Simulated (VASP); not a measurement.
Here is a VASP 6.6.1 calculation.

INCAR

```
PREC = Accurate ; ENCUT = 600
EDIFF = 1E-6 ; ISMEAR = 0
SIGMA = 0.05 ; LREAL = False
LASPH = True ; NELM = 120
ALGO = Normal ; ISIF = 2
LWAVE = False ; LCHARG = False
NBANDS = 26 ; GGA_COMPAT = False
```

KPOINTS

```
Automatic mesh
0
Gamma
  7 7 4
```

The input POSCAR:

```
ZnO
1.0
    3.2096783391      0.0000000000      0.0000000000
   -1.6048391695      2.7796629769      0.0000000000
    0.0000000000      0.0000000000      5.3350516002
Zn O
2 2
Direct
    0.3333333333      0.6666666667      0.5000000000
    0.6666666667      0.3333333333      0.0000000000
    0.6666666667      0.3333333333      0.3790100000
    0.3333333333      0.6666666667      0.8790100000
```

Potentials or basis: VASP PAW LDA potentials, release 64 (Zn, O).

Launch:

```bash
$ cat potpaw_LDA.64/Zn/POTCAR potpaw_LDA.64/O/POTCAR > POTCAR
$ mpirun -np 1 vasp_std > vasp.out
```

Problem. Predict the largest force.

Solution. 0.203 eV/Å.

Problem. Predict the band gap on the k mesh.

Solution. 0.69 eV.

Problem. What does it give for the pressure?

Solution. -6.1 GPa.

Forces on the atoms (eV/Å):
```
Zn   0.000  0.000  0.203
Zn   0.000  0.000  0.203
O    0.000  0.000 -0.203
O    0.000  0.000 -0.203
```

Caveat: the stress differs along the axes, from -10 to -4 GPa; semilocal functionals underestimate gaps, and a narrow one can read as zero. Expect the measured gap to be larger: semilocal functionals such as LDA lack the derivative discontinuity.

The LDA single point behind this (4 atoms in its input) needed 28 s of wall time on one MPI rank of Intel Xeon 8481C. The host was shared with other jobs, which can slow a run.
